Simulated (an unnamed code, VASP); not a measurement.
# Li2Sc in VASP and in the unnamed code

```xyz
3
Lattice="-1.6138 1.6138 4.1015 1.6138 -1.6138 4.1015 1.6138 1.6138 -4.1015" Properties=species:S:1:pos:R:3 pbc="T T T"
Li    0.0000    0.0000    5.5276
Li    0.0000    0.0000    2.6755
Sc    0.0000    0.0000    0.0000
```

Alike in both runs: task relaxation of cell and atoms; functional PBE; k mesh 8 × 8 × 8; occupations gaussian, width 0.1 eV; no spin polarisation.

```csv
,VASP,unnamed code
version,VASP 6.6.1,unnamed code
potentials or method,"VASP PAW PBE potentials, release 64 (Li_sv, Sc_sv), cutoff 600 eV","scalar-relativistic, plane waves, PAW"
valence electrons in the cell,17,17
```

|  | VASP | unnamed code | unnamed code less VASP |
| --- | --- | --- | --- |
| gap on the k mesh at the Fermi level, each at its own relaxed structure (eV) | none | none | - |
| relaxed volume (Å³/atom) | 19.81 | 20.30 | +0.483 |
| relaxed cell length with the largest relative difference (Å) | 5.525 | 5.639 | +0.1145 |

A gap of «none» marks a metal or a gap that the smearing closes.

Noted on VASP's run: the cutoff is short for stress, so the pressure is rough; the volume moved by over 15 %.
